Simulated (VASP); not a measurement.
Set up this calculation in VASP 6.6.1, as the native input.

```yaml
Task: single point
Functional: PBE
Potentials_or_basis: VASP PAW PBE potentials, release 64 (Ti_sv, Ge_d)
Cutoff: 500 eV
k_mesh: 10 × 10 × 10
Occupations: gaussian, width 0.01 eV
Spin: no spin polarisation
Dipole_correction: no
Further_INCAR_settings: ALGO = Normal; EDIFF = 1e-06; NBANDS = 20
```

The structure of TiGe lies in POSCAR:

```
TiGe
1.0
    0.0000000000      2.9230412588      2.9230412588
    2.9230412588      0.0000000000      2.9230412588
    2.9230412588      2.9230412588      0.0000000000
Ti Ge
1 1
Direct
    0.0000000000      0.0000000000      0.0000000000
    0.2500000000      0.2500000000      0.2500000000
```

These files were run (other wordings do the same):

INCAR

```
PREC     = Accurate       # precision mode
ENCUT    = 500            # plane-wave cutoff, eV
EDIFF    = 1E-6           # SCF threshold, eV
ISMEAR   = 0              # smearing method
SIGMA    = 0.01           # smearing width, eV
LREAL    = F              # projectors in reciprocal space
LASPH    = T              # aspherical terms in the spheres
NELM     = 120            # most SCF steps
ALGO     = Normal         # electronic algorithm
ISIF     = 2              # what is computed and relaxed
LWAVE    = F              # write WAVECAR
LCHARG   = T              # write CHGCAR
GGA      = PE             # functional
LELF     = T              # ELF
LVHAR    = T            
NBANDS   = 20             # bands
GGA_COMPAT= F
```

KPOINTS

```
Automatic mesh
0
Gamma
  10 10 10
```

Potentials or basis: VASP PAW PBE potentials, release 64 (Ti_sv, Ge_d).

Command:

```console
$ cat potpaw_PBE.64/Ti_sv/POTCAR potpaw_PBE.64/Ge_d/POTCAR > POTCAR
$ mpirun -np 1 vasp_std > vasp.out
```

Results of the run:

```yaml
Pressure: 0.1 GPa
Band_gap_on_the_k_mesh: 0.25 eV
```

Run time: 57 s on 1 thread of Intel Xeon 8481C, with other jobs on the host, peak memory 0.19 GiB.
